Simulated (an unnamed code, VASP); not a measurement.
## LiNbO3: VASP beside the unnamed code

File INCAR:

```
  PREC = Accurate
  ENCUT = 520
  EDIFF = 1E-7
  ISMEAR = 0
  SIGMA = 0.05
  LREAL = F
  LASPH = T
  NELM = 80
  ALGO = Normal
  ISIF = 2
  LWAVE = F
  LCHARG = F
  GGA = PE
  NBANDS = 45
```

File KPOINTS:

```
regular mesh
0
Gamma
  6 6 6
```

The input POSCAR:

```
LiNbO3
1.0
    2.4896500000      1.4374000978      4.3685666666
   -2.4896500000      1.4374000978      4.3685666666
    0.0000000000     -2.8748001953      4.3685666667
Li Nb O
2 2 6
Direct
    0.2500000000      0.2500000000      0.2500000000
    0.7500000000      0.7500000000      0.7500000000
    0.0000000000      0.0000000000      0.0000000000
    0.5000000000      0.5000000000      0.5000000000
    0.1303353734      0.3696646266      0.7500000000
    0.7500000000      0.1303353734      0.3696646266
    0.3696646266      0.7500000000      0.1303353734
    0.8696646266      0.6303353734      0.2500000000
    0.2500000000      0.8696646266      0.6303353734
    0.6303353734      0.2500000000      0.8696646266
```

Input for the unnamed code:

```yaml
crystal:
  lattice:
    - [2.48965, 1.4374000978, 4.3685666666]
    - [-2.48965, 1.4374000978, 4.3685666666]
    - [0.0, -2.8748001953, 4.3685666667]
  atoms:
    - { symbol: Li, position: [0.25, 0.25, 0.25] }
    - { symbol: Li, position: [0.75, 0.75, 0.75] }
    - { symbol: Nb, position: [0.0, 0.0, 0.0] }
    - { symbol: Nb, position: [0.5, 0.5, 0.5] }
    - { symbol: O, position: [0.1303353734, 0.3696646266, 0.75] }
    - { symbol: O, position: [0.75, 0.1303353734, 0.3696646266] }
    - { symbol: O, position: [0.3696646266, 0.75, 0.1303353734] }
    - { symbol: O, position: [0.8696646266, 0.6303353734, 0.25] }
    - { symbol: O, position: [0.25, 0.8696646266, 0.6303353734] }
    - { symbol: O, position: [0.6303353734, 0.25, 0.8696646266] }
basis:
  ecutwfc: 520.0
kpoints:
  mp_grid: { grid: [6, 6, 6] }
hamiltonian:
  xc: pbe
  pseudopotentials: { kind: paw, paw: { folder: soft_1 } }
scf:
  occupations: { method: gaussian, width: 0.05 }
output:
  forces: true
  stress: true
  eigenvalues: true
```

Alike in both runs: task single point; functional PBE; k mesh 6 × 6 × 6; occupations gaussian, width 0.05 eV; no spin polarisation.

```csv
,VASP,unnamed code
version,VASP 6.6.1,unnamed code
potentials or method,"VASP PAW PBE potentials, release 64 (Li_sv, Nb_sv, O)","scalar-relativistic, plane waves, PAW"
plane-wave cutoff (eV),520,520
valence electrons in the cell,68,68
```

VASP gave:

* gap on the k mesh at the Fermi level (eV): 2.99
* least direct gap on the mesh (eV): 3.05
* rms of the force components (eV/Å): 0.593

Task: Estimate the unnamed code's values.

Result: gap on the k mesh at the Fermi level (eV): 3.01; least direct gap on the mesh (eV): 3.06; rms of the force components (eV/Å): 0.612.

Atom by atom the forces differ by 0.019 eV/Å (rms over components).

Noted on VASP's run: the cutoff is under 1.25 times that of the potentials, so the pressure is a little rough.

Cost of the runs:

- unnamed code: 12 s of wall time on 2 threads of an Arm Neoverse N1, started by `dft run input.yaml --threads 2 --pin off --max-ram 4096MiB --backend cpu --events-out ev --progress --plain --runs-dir out`.

Each time is that of a single run on a host shared with other jobs, which can slow it. A time includes anything else that the run computed. The unnamed code was a development build. These times show the scale of the cost.
